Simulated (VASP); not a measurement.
Input of a VASP 6.6.1 run:

INCAR

```
PREC     = Accurate       # precision mode
ENCUT    = 520            # plane-wave cutoff, eV
EDIFF    = 1E-6           # SCF threshold, eV
ISMEAR   = -1             # smearing method
SIGMA    = 0.05           # smearing width, eV
LREAL    = F              # projectors in reciprocal space
LASPH    = T              # aspherical terms in the spheres
NELM     = 80             # most SCF steps
ALGO     = Fast           # electronic algorithm
ISIF     = 2              # what is computed and relaxed
LWAVE    = F              # write WAVECAR
LCHARG   = F              # write CHGCAR
GGA      = RE             # functional
NBANDS   = 32             # bands
```

The input KPOINTS:

```
Automatic mesh
0
Gamma
  5 5 5
```

File POSCAR:

```
Y3Ge
1.0
   -2.2653940000      2.2653940000      5.1970200000
    2.2653940000     -2.2653940000      5.1970200000
    2.2653940000      2.2653940000     -5.1970200000
Y Ge
3 1
Direct
    0.5000000000      0.5000000000      0.0000000000
    0.2500000000      0.7500000000      0.5000000000
    0.7500000000      0.2500000000      0.5000000000
    0.0000000000      0.0000000000      0.0000000000
```

Potentials or basis: VASP PAW PBE potentials, release 64 (Y_sv, Ge_d).

Command:

```console
$ cat potpaw_PBE.64/Y_sv/POTCAR potpaw_PBE.64/Ge_d/POTCAR > POTCAR
$ mpirun -np 1 vasp_std > vasp.out
```

Task: What does it give for the pressure?

Result: 1.0 GPa.

Task: Predict the band gap on the k mesh.

Result: Zero (an odd number of electrons rules out a gap without spin polarisation).

Stress tensor (GPa, compression positive):
```
1.12 0.00 0.00
0.00 1.12 0.00
0.00 0.00 0.85
```

Caveat: the PAW data sets were made with another functional, which shifts forces and pressure a little.

Timing: the revPBE single point behind this (4 atoms in its input) needed 8.2 min on one MPI rank of Intel Xeon Platinum 8259CL (Skylake/Cascade Lake). The host was shared, so the time is rough.
